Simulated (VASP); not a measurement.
A run of VASP 6.6.1:

The input INCAR:

```
PREC = Accurate
ENCUT = 520
EDIFF = 1E-6
ISMEAR = 0
SIGMA = 0.1
LREAL = F
LASPH = T
NELM = 100
ALGO = Normal
ISIF = 2
LWAVE = F
LCHARG = F
GGA = PE
NBANDS = 34
```

KPOINTS

```
regular mesh
0
Gamma
  6 6 4
```

The input POSCAR:

```
Ga3F2
1.0
    3.7718549798      0.0000000000      0.0000000000
   -1.8859274899      3.2665222319      0.0000000000
    0.0000000000      0.0000000000      5.8683936615
Ga F
3 2
Direct
    0.0000000000      0.0000000000      0.0000000000
    0.3333333333      0.6666666667      0.6450000000
    0.6666666667      0.3333333333      0.3550000000
    0.3333333333      0.6666666667      0.2450000000
    0.6666666667      0.3333333333      0.7550000000
```

Potentials or basis: VASP PAW PBE potentials, release 64 (Ga_d, F).

The run is started by

```sh
$ cat potpaw_PBE.64/Ga_d/POTCAR potpaw_PBE.64/F/POTCAR > POTCAR
$ mpirun -np 1 vasp_std > vasp.out
```

Hardware: 1 thread of Intel(R) Xeon(R) Platinum 8488C (Sapphire Rapids) (shared host).

Problem. How long does it take, and how much memory?

Solution. Wall time 39 s on 1 thread of Intel(R) Xeon(R) Platinum 8488C (Sapphire Rapids) (shared host), peak memory 0.2 GiB. Counts: scf iterations 14, k points 24.
